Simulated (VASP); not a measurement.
Set up this calculation in VASP 6.6.1, as the native input.

| Item | Value |
| --- | --- |
| Task | single point |
| Functional | PBE |
| Potentials or basis | VASP PAW PBE potentials, release 64 (Zr_sv, S) |
| Cutoff | 500 eV |
| k mesh | 3 × 3 × 4 |
| Occupations | gaussian, width 0.2 eV |
| Spin | no spin polarisation |
| Dipole correction | no |
| Further INCAR settings | ALGO = Normal; EDIFF = 1e-06; NBANDS = 32 |

The structure of Zr3S2 lies in POSCAR:

```
Zr3S2
1.0
    4.1243358771     -3.2835191442      0.0000000000
    4.1243358771      3.2835191442      0.0000000000
    0.0000000000      0.0000000000      4.6604145244
Zr S
3 2
Direct
    0.8392568565      0.8392568565      0.5000000000
    0.1607431435      0.1607431435      0.5000000000
    0.5000000000      0.5000000000      0.5000000000
    0.0000000000      0.0000000000      0.0000000000
    0.5000000000      0.5000000000      0.0000000000
```

The cell was generated, and may not be a known phase.

These files were run (other wordings do the same):

INCAR

```
SYSTEM = Zr3S2
  PREC = Accurate
  ENCUT = 500
  EDIFF = 1E-6
  ISMEAR = 0
  SIGMA = 0.2
  LREAL = .False.
  LASPH = .True.
  NELM = 120
  ALGO = Normal
  ISIF = 2
  LWAVE = .False.
  LCHARG = .False.
  GGA = PE
  NBANDS = 32
  GGA_COMPAT = .False.
```

KPOINTS

```
Automatic mesh
0
Gamma
  3 3 4
  0 0 0
```

Potentials or basis: VASP PAW PBE potentials, release 64 (Zr_sv, S).

Launch:

```bash
$ cat potpaw_PBE.64/Zr_sv/POTCAR potpaw_PBE.64/S/POTCAR > POTCAR
$ mpirun -np 1 vasp_std > vasp.out
```

It gave:

```yaml
Pressure: 0.2 GPa
Largest_force: 0.020 eV/Å
Band_gap_on_the_k_mesh: zero (bands 24 and 25 overlap by 0.87 eV)
```

Caveat: the k points lie up to 0.41 Å⁻¹ apart, too coarse for converged energies and pressures of a metal.

Wall time 48 s on 1 thread of Intel Xeon 8481C (shared host), peak memory 0.23 GiB.
